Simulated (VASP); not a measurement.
Input of a VASP 6.6.1 run:

File POSCAR:

```
TiTe2
1.0
    3.7903815437      0.0000000000      0.0000000000
   -1.8951907719      3.2825667069      0.0000000000
    0.0000000000      0.0000000000      6.5558879831
Ti Te
1 2
Direct
    0.0000000000      0.0000000000      0.0000000000
    0.6666666667      0.3333333333      0.2577957668
    0.3333333333      0.6666666667      0.7422042332
```

The input INCAR.step1:

```
PREC = Accurate
ENCUT = 550
ISMEAR = 0
SIGMA = 0.001
LREAL = False
LASPH = True
NELM = 120
NBANDS = 19
GGA = PE
ALGO = Normal
EDIFF = 1E-5
LWAVE = True
LCHARG = False
GGA_COMPAT = False
```

The input INCAR.step2:

```
PREC = Accurate
ENCUT = 550
EDIFF = 1E-6
ISMEAR = 0
SIGMA = 0.001
LREAL = False
LASPH = True
NELM = 120
ALGO = Normal
ISIF = 2
LWAVE = False
LCHARG = False
METAGGA = R2SCAN
LMIXTAU = True
NBANDS = 19
ISTART = 1
GGA_COMPAT = False
```

KPOINTS

```
regular mesh
0
Gamma
  6 6 4
```

Potentials or basis: VASP PAW PBE potentials, release 64 (Ti_sv, Te).

The run is started by

```sh
$ cat potpaw_PBE.64/Ti_sv/POTCAR potpaw_PBE.64/Te/POTCAR > POTCAR
$ cp INCAR.step1 INCAR
$ mpirun -np 1 vasp_std > vasp.out
$ cp INCAR.step2 INCAR
$ mpirun -np 1 vasp_std > vasp.out
```

Task: Estimate the largest force.

Result: 0.024 eV/Å.

Task: Estimate the band gap on the k mesh.

Result: Zero (bands 12 and 13 overlap by 0.58 eV).

Forces in eV/Å, atoms in the order of the input:
```
Ti   0.000  0.000  0.000
Te   0.000  0.000 -0.024
Te   0.000  0.000  0.024
```

Caveat: the PAW data sets were made with another functional, which shifts forces and pressure a little; spin-orbit coupling is left out, which moves the levels of the heavy elements.

The r2SCAN single point behind this (3 atoms in its input) needed 4.2 min on one MPI rank of Intel Xeon 8481C. The host was shared with other jobs.
